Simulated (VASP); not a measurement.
# La2TaO5 (I4/mmm) in VASP: single point with PBE

Aim: the single point of La2TaO5 with PBE.

All numbers are computed with VASP 6.6.1; they aren't measurements. Logs are shortened: lines on timing, memory, paths and dates and some standing lists are left out, and cuts for length are marked.

### Step 1. The cell of the first run

It takes space group I4/mmm (No. 139, tetragonal). Conventional cell: a = 6.351 Å, b = 6.351 Å, c = 5.997 Å, α = 90.00°, β = 90.00°, γ = 90.00°. Within 3.6 Å of La (site symmetry -4m2) lie 12 O at 2.72 to 3.51 Å and 2 La at 3.00 Å and 4 Ta at 3.51 Å. Ta (site symmetry 4/mmm) has 4 O at 1.92 Å within 2.5 Å. O (site symmetry m2m) has 1 Ta at 1.92 Å and 1 O at 2.57 Å within 2.6 Å. Within 3.6 Å of O (site symmetry 4/mmm) lie 12 O at 2.57 to 3.56 Å and 2 Ta at 3.00 Å and 8 La at 3.51 Å.

The cell was generated, and may not be a known phase.

### Step 2. Single point, PBE

File INCAR:

```
SYSTEM = La2TaO5
ALGO = Normal ; EDIFF = 1E-6
ENCUT = 600 ; GGA = PE
GGA_COMPAT = .False. ; ISIF = 2
ISMEAR = 0 ; LASPH = .True.
LCHARG = .False. ; LMAXMIX = 6
LREAL = .False. ; LWAVE = .False.
NBANDS = 42 ; NELM = 200
PREC = Accurate ; SIGMA = 0.15
```

File KPOINTS:

```
k-points
0
Gamma
  3 3 3
  0 0 0
```

File POSCAR:

```
La2TaO5
1.0
   -3.1755272684      3.1755272684      2.9985104833
    3.1755272684     -3.1755272684      2.9985104833
    3.1755272684      3.1755272684     -2.9985104833
La Ta O
2 1 5
Direct
    0.7500000000      0.2500000000      0.5000000000
    0.2500000000      0.7500000000      0.5000000000
    0.0000000000      0.0000000000      0.0000000000
    0.7863970524      0.7863970524      0.5727941047
    0.2136029476      0.2136029476      0.4272058953
    0.7863970524      0.2136029476      0.0000000000
    0.2136029476      0.7863970524      0.0000000000
    0.5000000000      0.5000000000      0.0000000000
```

Potentials or basis: VASP PAW PBE potentials, release 64 (La, Ta_pv, O).

Launch:

```sh
$ cat potpaw_PBE.64/La/POTCAR potpaw_PBE.64/Ta_pv/POTCAR potpaw_PBE.64/O/POTCAR > POTCAR
$ mpirun -np 1 vasp_std > vasp.out
```

OUTCAR:

```text
SYSTEM = La2TaO5
   EDIFF = 1E-6
   ENCUT = 600
   GGA = PE
   ISIF = 2
   ISMEAR = 0
   LASPH = .True.
   LREAL = .False.
   NELM = 200
   PREC = Accurate

 ion  position               nearest neighbor table
   1  0.750  0.250  0.500-   4 2.72   5 2.72   7 2.72   6 2.72   6 2.72   7 2.72   5 2.72   4 2.72
                             2 3.00   2 3.00   3 3.51   3 3.51   3 3.51   3 3.51
   2  0.250  0.750  0.500-   4 2.72   5 2.72   6 2.72   7 2.72   7 2.72   6 2.72   5 2.72   4 2.72
                             1 3.00   1 3.00   3 3.51   3 3.51   3 3.51   3 3.51
   3  0.000  0.000  0.000-   6 1.92   7 1.92   4 1.92   5 1.92   1 3.51   2 3.51   1 3.51   2 3.51
                             1 3.51   2 3.51   1 3.51   2 3.51
   4  0.786  0.786  0.573-   3 1.92   2 2.72   1 2.72   1 2.72   2 2.72
   5  0.214  0.214  0.427-   3 1.92   2 2.72   1 2.72   2 2.72   1 2.72
   6  0.786  0.214  0.000-   3 1.92   1 2.72   2 2.72   1 2.72   2 2.72
   7  0.214  0.786  0.000-   3 1.92   2 2.72   1 2.72   2 2.72   1 2.72
   8  0.500  0.500  0.000-

  LATTYP: Found a body centered tetragonal cell.
 ALAT       =     6.3510545368
 C/A-ratio  =     0.9442559392

  Lattice vectors:

 A1 = (  -3.1755272684,   3.1755272684,   2.9985104833)
 A2 = (   3.1755272684,  -3.1755272684,   2.9985104833)
 A3 = (   3.1755272684,   3.1755272684,  -2.9985104833)

Analysis of symmetry for initial positions (statically):
=====================================================================
 Subroutine PRICEL returns:
 Original cell was already a primitive cell.

 Routine SETGRP: Setting up the symmetry group for a
 body centered tetragonal supercell.

 Subroutine GETGRP returns: Found 16 space group operations
 (whereof 16 operations were pure point group operations)
 out of a pool of 16 trial point group operations.

The static configuration has the point symmetry D_4h.

Analysis of symmetry for dynamics (positions and initial velocities):
=====================================================================
 Subroutine PRICEL returns:
 Original cell was already a primitive cell.

 Routine SETGRP: Setting up the symmetry group for a
 body centered tetragonal supercell.

 Subroutine GETGRP returns: Found 16 space group operations
 (whereof 16 operations were pure point group operations)
 out of a pool of 16 trial point group operations.

The dynamic configuration has the point symmetry D_4h.

 Subroutine INISYM returns: Found 16 space group operations
 (whereof 16 operations are pure point group operations),
 and found     1 'primitive' translations

----------------------------------------------------------------------------------------

                                     Primitive cell

  volume of cell :     120.9476

  direct lattice vectors                    reciprocal lattice vectors
    -3.175527268  3.175527268  2.998510483     0.000000000  0.157454167  0.166749459
     3.175527268 -3.175527268  2.998510483     0.157454167  0.000000000  0.166749459
     3.175527268  3.175527268 -2.998510483     0.157454167  0.157454167  0.000000000

  length of vectors
     5.399908516  5.399908516  5.399908516     0.229340787  0.229340787  0.222673818

  position of ions in fractional coordinates (direct lattice)
     0.750000000  0.250000000  0.500000000
     0.250000000  0.750000000  0.500000000
     0.000000000  0.000000000  0.000000000
     0.786397052  0.786397052  0.572794105
     0.213602948  0.213602948  0.427205895
     0.786397052  0.213602948  0.000000000
     0.213602948  0.786397052  0.000000000
     0.500000000  0.500000000  0.000000000

  ion indices of the primitive-cell ions
   primitive index   ion index
                 1           1
                 2           2
                 3           3
                 4           4
                 5           5
                 6           6
                 7           7
                 8           8

----------------------------------------------------------------------------------------

 KPOINTS: k-points

Automatic generation of k-mesh.
 Grid dimensions read from file:
 generate k-points for:    3    3    3

 Generating k-lattice:

  Cartesian coordinates                     Fractional coordinates (reciprocal lattice)
     0.000000000  0.052484722  0.055583153     0.333333333  0.000000000 -0.000000000
     0.052484722  0.000000000  0.055583153     0.000000000  0.333333333 -0.000000000
     0.052484722  0.052484722  0.000000000     0.000000000  0.000000000  0.333333333

  Length of vectors
     0.076446929  0.076446929  0.074224606

  Shift w.r.t. Gamma in fractional coordinates (k-lattice)
     0.000000000  0.000000000  0.000000000

 Subroutine IBZKPT returns following result:
 ===========================================

 Found      6 irreducible k-points:

 Following reciprocal coordinates:
            Coordinates               Weight
  0.000000  0.000000  0.000000      1.000000
  0.333333  0.000000  0.000000      8.000000
  0.333333  0.333333  0.000000      8.000000
 -0.333333  0.333333  0.000000      4.000000
 -0.333333  0.333333  0.333333      4.000000
 -0.333333 -0.333333  0.333333      2.000000
   k-points           NKPTS =      6   k-points in BZ     NKDIM =      6   number of bands    NBANDS=     42
   number of dos      NEDOS =    301   number of ions     NIONS =      8
   total plane-waves  NPLWV = 110592
   dimension x,y,z NGX =    48 NGY =   48 NGZ =   48
   dimension x,y,z NGXF=    96 NGYF=   96 NGZF=   96
   ions per type =               2   1   5
   NGX,Y,Z   is equivalent  to a cutoff of  14.78, 14.78, 14.78 a.u.
   NGXF,Y,Z  is equivalent  to a cutoff of  29.56, 29.56, 29.56 a.u.
 SYSTEM =  La2TaO5
   PREC   = accura    normal or accurate (medium, high low for compatibility)
   ISTART =      0    job   : 0-new  1-cont  2-samecut
   ICHARG =      2    charge: 1-file 2-atom 10-const
   ISPIN  =      1    spin polarized calculation?
   LNONCOLLINEAR =      F non collinear calculations
   LSORBIT =      F    spin-orbit coupling
   LASPH  =      T    aspherical Exc in radial PAW
   ENCUT  =  600.0 eV  44.10 Ry    6.64 a.u.  10.78 10.78 10.78*2*pi/ulx,y,z
   NELM   =    200;   NELMIN=  2; NELMDL= -5     # of ELM steps
   EDIFF  = 0.1E-05   stopping-criterion for ELM
   LREAL  =      F    real-space projection
   EDIFFG = 0.1E-04   stopping-criterion for IOM
   NSW    =      0    number of steps for IOM
   IBRION =     -1    ionic relax: 0-MD 1-quasi-New 2-CG
   NFREE  =      0    steps in history (QN), initial steepest desc. (CG)
   ISIF   =      2    stress and relaxation
   ISYM   =      2    0-nonsym 1-usesym 2-fastsym
   POTIM  = 0.5000    time-step for ionic-motion
   TEBEG  =    0.0;   TEEND  =   0.0 temperature during run
   PSTRESS=    0.0 pullay stress
   NELECT =      63.0000    total number of electrons
   NUPDOWN=      -1.0000    fix difference up-down
   EMIN   =  10.00;   EMAX   =-10.00  energy-range for DOS
   EFERMI =   0.00;   METHOD = LEGACY
   ISMEAR =     0;   SIGMA  =   0.15  broadening in eV -4-tet -1-fermi 0-gaus
   EFERMI_NEDOS =   21; number of points for ismear=-14 and -15
   IALGO  =     38    algorithm
   IMIX   =      4    mixing-type and parameters
     AMIX     =   0.40;   BMIX     =  1.00
     AMIX_MAG =   1.60;   BMIX_MAG =  1.00
  volume/ion in A,a.u.               =      15.12       102.02
  Fermi-wavevector in a.u.,A,eV,Ry     =   1.317213  2.489171 23.606781  1.735049
  Thomas-Fermi vector in A             =   2.447270
   LORBIT       =      0    0 simple, 1 ext, 2 COOP (PROOUT), +10 PAW based schemes
   GGA     = PE    functional components
   LHFCALC =     F    Hartree Fock is set to
   AEXX    =    0.0000 exact exchange contribution
   IVDW    =     0    specifies the selected vdW correction
   LEPSILON=     F    determine dielectric tensor
   LRPA    =     F    only Hartree local field effects (RPA)
 non-spin polarized calculation
 Gauss-broadening in eV      SIGMA  =   0.15
  energy-cutoff  :      600.00
  volume of cell :      120.95
 maximum number of plane-waves:      4045
 NGX is ok and might be reduce to    48

 number of electron      63.0000004 magnetization

 Free energy of the ion-electron system (eV)
  ---------------------------------------------------
  ext. energy  EPLUGINS =         0.00000000
  ---------------------------------------------------
  free energy    TOTEN  =       -63.20653978 eV

  energy without entropy =      -63.17954076  energy(sigma->0) =      -63.19304027

 E-fermi :   7.1239     XC(G=0): -10.7791

 val. band max:        6.9823369283   @ k =   0.0000   0.0000   0.0000
 cond. band min:       7.2262323414   @ k =  -0.3333   0.3333   0.0000
 fundamental gap:      0.2438954131
 Fermi energy:         7.1239334251

 k-point     1 :       0.0000    0.0000    0.0000
  band No.  band energies     occupation
      1     -28.9378      2.00000
      2     -28.9378      2.00000
      3     -28.7271      2.00000
      4     -26.5995      2.00000
      5     -25.9342      2.00000
      6     -12.4375      2.00000
[... 34 lines left out ...]
     41       8.5820      0.00000
     42       8.8288      0.00000

 k-point     2 :       0.3333    0.0000    0.0000
  band No.  band energies     occupation
      1     -28.9405      2.00000
      2     -28.9384      2.00000
      3     -28.7277      2.00000
      4     -26.4396      2.00000
      5     -26.1100      2.00000
      6     -12.7364      2.00000
[... 34 lines left out ...]
     41       8.6571      0.00000
     42       8.7710      0.00000

 k-point     3 :       0.3333    0.3333    0.0000
  band No.  band energies     occupation
      1     -28.9422      2.00000
      2     -28.9394      2.00000
      3     -28.7278      2.00000
      4     -26.4266      2.00000
      5     -26.1161      2.00000
      6     -12.9792      2.00000
[... 34 lines left out ...]
     41       8.6442      0.00000
     42       8.7476      0.00000

 k-point     4 :      -0.3333    0.3333    0.0000
  band No.  band energies     occupation
      1     -28.9434      2.00000
      2     -28.9378      2.00000
      3     -28.7274      2.00000
      4     -26.5799      2.00000
      5     -25.9401      2.00000
      6     -12.9572      2.00000
[... 34 lines left out ...]
     41       8.6267      0.00000
     42       8.7746      0.00000

 k-point     5 :      -0.3333    0.3333    0.3333
  band No.  band energies     occupation
      1     -28.9413      2.00000
      2     -28.9390      2.00000
      3     -28.7282      2.00000
      4     -26.5729      2.00000
      5     -25.9446      2.00000
      6     -13.2807      2.00000
[... 34 lines left out ...]
     41       8.7046      0.00000
     42       8.7895      0.00000

 k-point     6 :      -0.3333   -0.3333    0.3333
  band No.  band energies     occupation
      1     -28.9391      2.00000
      2     -28.9391      2.00000
      3     -28.7286      2.00000
      4     -26.4228      2.00000
      5     -26.1243      2.00000
      6     -13.0439      2.00000
[... 34 lines left out ...]
     41       8.7299      0.00000
     42       8.7979      0.00000

------------------------ aborting loop because EDIFF is reached ----------------------------------------

  FORCE on cell =-STRESS in cart. coord.  units (eV):
  Direction    XX          YY          ZZ          XY          YZ          ZX
  --------------------------------------------------------------------------------------
  -------------------------------------------------------------------------------------
  Total        0.0079875      0.0079875      0.0052541      0.0000000     -0.0000000     -0.0000000
  in kB        0.1058088      0.1058088      0.0696007      0.0000000     -0.0000000     -0.0000000
  external PRESSURE =       0.0937394 kB  Pullay stress =       0.0000000 kB

 VOLUME and BASIS-vectors are now :
 -----------------------------------------------------------------------------
  energy-cutoff  :      600.00
  volume of cell :      120.95
      direct lattice vectors                 reciprocal lattice vectors
    -3.175527268  3.175527268  2.998510483     0.000000000  0.157454167  0.166749459
     3.175527268 -3.175527268  2.998510483     0.157454167  0.000000000  0.166749459
     3.175527268  3.175527268 -2.998510483     0.157454167  0.157454167  0.000000000

 POSITION                                       TOTAL-FORCE (eV/Angst)
 -----------------------------------------------------------------------------------
     -0.00000      3.17553      1.49926         0.000000      0.000000      0.000000
      3.17553     -0.00000      1.49926        -0.000000      0.000000      0.000000
      0.00000      0.00000      0.00000         0.000000     -0.000000      0.000000
      1.81892      1.81892      2.99851        -0.094793     -0.094793     -0.000000
      1.35660      1.35660     -0.00000         0.094793      0.094793      0.000000
     -1.81892      1.81892      2.99851         0.094793     -0.094793     -0.000000
      1.81892     -1.81892      2.99851        -0.094793      0.094793      0.000000
      0.00000      0.00000      2.99851         0.000000      0.000000      0.000000
 -----------------------------------------------------------------------------------
    total drift:                               -0.000000      0.000000     -0.000000

  FREE ENERGIE OF THE ION-ELECTRON SYSTEM (eV)
  ---------------------------------------------------
  free  energy   TOTEN  =       -63.2065397796 eV

  energy  without entropy=      -63.1795407622  energy(sigma->0) =      -63.19304027
```

Run time: 85 s. Hardware: 1 thread of Intel Xeon 8481C, shared host; peak memory 0.35 GiB.

What came out:

```
Free energy            : -63.2065 eV
Pressure               : 0.0 GPa
Largest force          : 0.134 eV/Å
Band gap on the k mesh : zero (an odd number of electrons rules out a gap without spin polarisation)
```

Forces on the atoms (eV/Å):
```
La   0.000  0.000  0.000
La   0.000  0.000  0.000
Ta   0.000  0.000  0.000
O   -0.095 -0.095  0.000
O    0.095  0.095  0.000
O    0.095 -0.095  0.000
O   -0.095  0.095  0.000
O    0.000  0.000  0.000
```

Caveat: the k points lie up to 0.48 Å⁻¹ apart, too coarse for converged energies and pressures of a metal; spin-orbit coupling is left out, which moves the levels of the heavy elements; an odd number of electrons without spin polarisation forces a metal; a magnetic or distorted state may lie lower.

The gap in the log of VASP goes by the Fermi energy; the results here count the filled bands.